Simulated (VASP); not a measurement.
# Rh2O (antifluorite type) (Fm-3m) in VASP: notebook, part 2 of 2

VASP 6.6.1.

### Step 4. Single point, PBE

This run uses another cell than the first one, of 12.95 Å³/atom.

INCAR

```
SYSTEM = Rh2O
PREC     = Accurate       ! precision mode
ENCUT    = 520            ! plane-wave cutoff, eV
EDIFF    = 1E-6           ! SCF threshold, eV
ISMEAR   = -1             ! smearing method
SIGMA    = 0.06122561905347299 ! smearing width, eV
LREAL    = .FALSE.        ! projectors in reciprocal space
LASPH    = .TRUE.         ! aspherical terms in the spheres
NELM     = 60             ! most SCF steps
ALGO     = Normal         ! electronic algorithm
ISIF     = 2              ! what is computed and relaxed
LWAVE    = .FALSE.        ! write WAVECAR
LCHARG   = .FALSE.        ! write CHGCAR
GGA      = PE             ! functional
NBANDS   = 25             ! bands
```

KPOINTS

```
regular mesh
0
G
  12 12 12
  0 0 0
```

POSCAR

```
Rh2O
1.0
    0.0000000000      2.6884275616      2.6884275616
    2.6884275616      0.0000000000      2.6884275616
    2.6884275616      2.6884275616      0.0000000000
Rh O
2 1
Direct
    0.2500000000      0.2500000000      0.2500000000
    0.7500000000      0.7500000000      0.7500000000
    0.0000000000      0.0000000000      0.0000000000
```

Potentials or basis: VASP PAW PBE potentials, release 64 (Rh_pv, O).

Started as:

```console
cat potpaw_PBE.64/Rh_pv/POTCAR potpaw_PBE.64/O/POTCAR > POTCAR
mpirun -np 1 vasp_std > vasp.out
```

OUTCAR:

```text
SYSTEM = Rh2O
   PREC = Accurate
   ENCUT = 520
   EDIFF = 1E-6
   ISMEAR = -1
   LREAL = .FALSE.
   LASPH = .TRUE.
   NELM = 60
   ISIF = 2
   GGA = PE

 ion  position               nearest neighbor table
   1  0.250  0.250  0.250-   3 2.33   3 2.33   3 2.33   3 2.33   2 2.69   2 2.69   2 2.69   2 2.69
                             2 2.69   2 2.69
   2  0.750  0.750  0.750-   3 2.33   3 2.33   3 2.33   3 2.33   1 2.69   1 2.69   1 2.69   1 2.69
                             1 2.69   1 2.69
   3  0.000  0.000  0.000-   2 2.33   2 2.33   2 2.33   1 2.33   1 2.33   1 2.33   2 2.33   1 2.33

  LATTYP: Found a face centered cubic cell.
 ALAT       =     5.3768551232

  Lattice vectors:

 A1 = (   0.0000000000,   2.6884275616,   2.6884275616)
 A2 = (   2.6884275616,   0.0000000000,   2.6884275616)
 A3 = (   2.6884275616,   2.6884275616,   0.0000000000)

Analysis of symmetry for initial positions (statically):
=====================================================================
 Subroutine PRICEL returns:
 Original cell was already a primitive cell.

 Routine SETGRP: Setting up the symmetry group for a
 face centered cubic supercell.

 Subroutine GETGRP returns: Found 48 space group operations
 (whereof 48 operations were pure point group operations)
 out of a pool of 48 trial point group operations.

The static configuration has the point symmetry O_h .

Analysis of symmetry for dynamics (positions and initial velocities):
=====================================================================
 Subroutine PRICEL returns:
 Original cell was already a primitive cell.

 Routine SETGRP: Setting up the symmetry group for a
 face centered cubic supercell.

 Subroutine GETGRP returns: Found 48 space group operations
 (whereof 48 operations were pure point group operations)
 out of a pool of 48 trial point group operations.

The dynamic configuration has the point symmetry O_h .

 Subroutine INISYM returns: Found 48 space group operations
[... 115 lines left out ...]
   EFERMI_NEDOS =   21; number of points for ismear=-14 and -15
   IALGO  =     38    algorithm
   IMIX   =      4    mixing-type and parameters
     AMIX     =   0.40;   BMIX     =  1.00
     AMIX_MAG =   1.60;   BMIX_MAG =  1.00
  volume/ion in A,a.u.               =      12.95        87.42
  Fermi-wavevector in a.u.,A,eV,Ry     =   1.595882  3.015779 34.651835  2.546838
  Thomas-Fermi vector in A             =   2.693731
   LORBIT       =      0    0 simple, 1 ext, 2 COOP (PROOUT), +10 PAW based schemes
   GGA     = PE    functional components
   LHFCALC =     F    Hartree Fock is set to
   AEXX    =    0.0000 exact exchange contribution
   IVDW    =     0    specifies the selected vdW correction
   LEPSILON=     F    determine dielectric tensor
   LRPA    =     F    only Hartree local field effects (RPA)
 non-spin polarized calculation
  energy-cutoff  :      520.00
  volume of cell :       38.86
 maximum number of plane-waves:      1063
   NGX = 15   NGY = 15   NGZ = 15

 number of electron      36.0000002 magnetization

 Free energy of the ion-electron system (eV)
  ---------------------------------------------------
  ext. energy  EPLUGINS =         0.00000000
  ---------------------------------------------------
  free energy    TOTEN  =       -17.55819649 eV

  energy without entropy =      -17.50627423  energy(sigma->0) =      -17.53223536

 E-fermi :   9.0291     XC(G=0): -12.8444

 val. band max:        9.0248750796   @ k =   0.0833   0.0833   0.0000
 cond. band min:       9.0300449341   @ k =  -0.4167   0.4167   0.0000
 fundamental gap:      0.0051698545
 Fermi energy:         9.0290799692

 k-point     1 :       0.0000    0.0000    0.0000
  band No.  band energies     occupation
      1     -37.4234      2.00000
      2     -37.4234      2.00000
      3     -37.4234      2.00000
      4     -37.1148      2.00000
      5     -37.1148      2.00000
      6     -37.1148      2.00000
[... 661 lines left out ...]
     24      19.9358      0.00000
     25      22.5706      0.00000

 [... further k-points ...]

------------------------ aborting loop because EDIFF is reached ----------------------------------------

  FORCE on cell =-STRESS in cart. coord.  units (eV):
  Direction    XX          YY          ZZ          XY          YZ          ZX
  --------------------------------------------------------------------------------------
  -------------------------------------------------------------------------------------
  Total        0.0202991      0.0202991      0.0202991      0.0000000     -0.0000000      0.0000000
  in kB        0.8368778      0.8368778      0.8368778      0.0000000     -0.0000000      0.0000000
  external PRESSURE =       0.8368778 kB  Pullay stress =       0.0000000 kB

 VOLUME and BASIS-vectors are now :
 -----------------------------------------------------------------------------
  energy-cutoff  :      520.00
  volume of cell :       38.86
      direct lattice vectors                 reciprocal lattice vectors
     0.000000000  2.688427562  2.688427562    -0.185982322  0.185982322  0.185982322
     2.688427562  0.000000000  2.688427562     0.185982322 -0.185982322  0.185982322
     2.688427562  2.688427562  0.000000000     0.185982322  0.185982322 -0.185982322

 POSITION                                       TOTAL-FORCE (eV/Angst)
 -----------------------------------------------------------------------------------
      1.34421      1.34421      1.34421        -0.000000      0.000000      0.000000
      4.03264      4.03264      4.03264         0.000000     -0.000000     -0.000000
      0.00000      0.00000      0.00000        -0.000000     -0.000000     -0.000000
 -----------------------------------------------------------------------------------
    total drift:                                0.000000      0.000000      0.000000

  FREE ENERGIE OF THE ION-ELECTRON SYSTEM (eV)
  ---------------------------------------------------
  free  energy   TOTEN  =       -17.5581964877 eV

  energy  without entropy=      -17.5062742327  energy(sigma->0) =      -17.53223536
```

OSZICAR:

```text
N       E                     dE             d eps       ncg     rms          rms(c)
DAV:   1     0.385347692243E+03    0.38535E+03   -0.22290E+04  3608   0.160E+03
DAV:   2    -0.767784243911E+01   -0.39303E+03   -0.38087E+03  4110   0.479E+02
DAV:   3    -0.189118042384E+02   -0.11234E+02   -0.11053E+02  3855   0.863E+01
DAV:   4    -0.189969309416E+02   -0.85127E-01   -0.85055E-01  3852   0.766E+00
DAV:   5    -0.189980574168E+02   -0.11265E-02   -0.11264E-02  3865   0.916E-01    0.136E+01
DAV:   6    -0.192117178938E+02   -0.21366E+00   -0.98543E+00  3948   0.276E+01    0.134E+01
DAV:   7    -0.175733480414E+02    0.16384E+01   -0.59595E+00  4558   0.154E+01    0.551E+00
DAV:   8    -0.175649187273E+02    0.84293E-02   -0.43600E-01  3628   0.441E+00    0.134E+00
DAV:   9    -0.175583370181E+02    0.65817E-02   -0.25584E-02  3704   0.150E+00    0.439E-01
DAV:  10    -0.175584248900E+02   -0.87872E-04   -0.67360E-04  3932   0.199E-01    0.102E-01
DAV:  11    -0.175581968547E+02    0.22804E-03   -0.39819E-04  3641   0.140E-01    0.241E-02
DAV:  12    -0.175581964331E+02    0.42165E-06   -0.18953E-05  3870   0.363E-02    0.803E-03
DAV:  13    -0.175581964877E+02   -0.54610E-07   -0.15433E-06  2013   0.966E-03
   1 F= -.17558196E+02 E0= -.17532235E+02  d E =-.519223E-01
```

It took 55 s on 1 thread of AMD EPYC 9755, shared host; peak memory 0.16 GiB.

What came out:

```yaml
Free_energy: -17.5582 eV
Pressure: 0.1 GPa
Band_gap_on_the_k_mesh: zero (bands 18 and 19 overlap by 0.55 eV)
```

### Step 5. Single point, PBE

This run uses another cell than the first one, of 13.21 Å³/atom.

INCAR

```
SYSTEM = Rh2O
ALGO = Normal
EDIFF = 1E-6
ENCUT = 520
GGA = PE
ISIF = 2
ISMEAR = -1
LASPH = .TRUE.
LCHARG = .FALSE.
LREAL = .FALSE.
LWAVE = .FALSE.
NBANDS = 25
NELM = 60
PREC = Accurate
SIGMA = 0.06122561905347299
```

KPOINTS

```
k-points
0
G
  12 12 12
  0 0 0
```

POSCAR

```
Rh2O
1.0
    0.0000000000      2.7062322365      2.7062322365
    2.7062322365      0.0000000000      2.7062322365
    2.7062322365      2.7062322365      0.0000000000
Rh O
2 1
Direct
    0.2500000000      0.2500000000      0.2500000000
    0.7500000000      0.7500000000      0.7500000000
    0.0000000000      0.0000000000      0.0000000000
```

Started as:

```console
cat potpaw_PBE.64/Rh_pv/POTCAR potpaw_PBE.64/O/POTCAR > POTCAR
mpirun -np 1 vasp_std > vasp.out
```

Wall time 76 s (1 thread of AMD EPYC 9755, shared host); peak memory 0.17 GiB.

It converged, with:

```
Free energy            : -17.5509 eV
Pressure               : -3.4 GPa
Band gap on the k mesh : zero (bands 18 and 19 overlap by 0.53 eV)
```

Levels at points of the mesh, in eV from the Fermi level:
| k point | band 14 | band 15 | band 16 | band 17 | band 18 | band 19 | band 20 | band 21 | band 22 | band 23 |
| --- | --- | --- | --- | --- | --- | --- | --- | --- | --- | --- |
| (0.00, 0.00, 0.00) | -0.07 | -0.07 | -0.07 | -0.02 | -0.02 | -0.02 | 1.29 | 1.29 | 9.08 | 9.08 |
| (0.50, 0.00, 0.00) | -1.90 | -1.90 | -1.67 | -1.67 | -1.04 | 0.71 | 0.71 | 1.49 | 3.76 | 11.21 |
| (0.50, 0.50, 0.00) | -1.32 | -1.32 | -0.80 | -0.80 | -0.45 | 0.16 | 1.19 | 3.23 | 6.35 | 8.41 |

Caveat: the cell stands under tension.

### Step 6. Summary

| cell | gap on the mesh (eV) | pressure (GPa) |
| --- | --- | --- |
| a = 3.776 Å, angles 60.0°, 3 atoms | none | 4.0 |
| a = 3.802 Å, angles 60.0°, 3 atoms | none | 0.1 |
| a = 3.827 Å, angles 60.0°, 3 atoms | none | -3.4 |

Alike in all rows: task single point; level PBE; potentials or basis VASP PAW PBE potentials, release 64 (Rh_pv, O); no spin polarisation; k mesh 12 × 12 × 12; cutoff (eV) 520; smearing fermi-dirac 0.0612256 eV.

Caveats: the cell stands under pressure (at least some runs); the cell stands under tension (at least some runs).

Absolute energies hang on the potentials; compare differences alone.
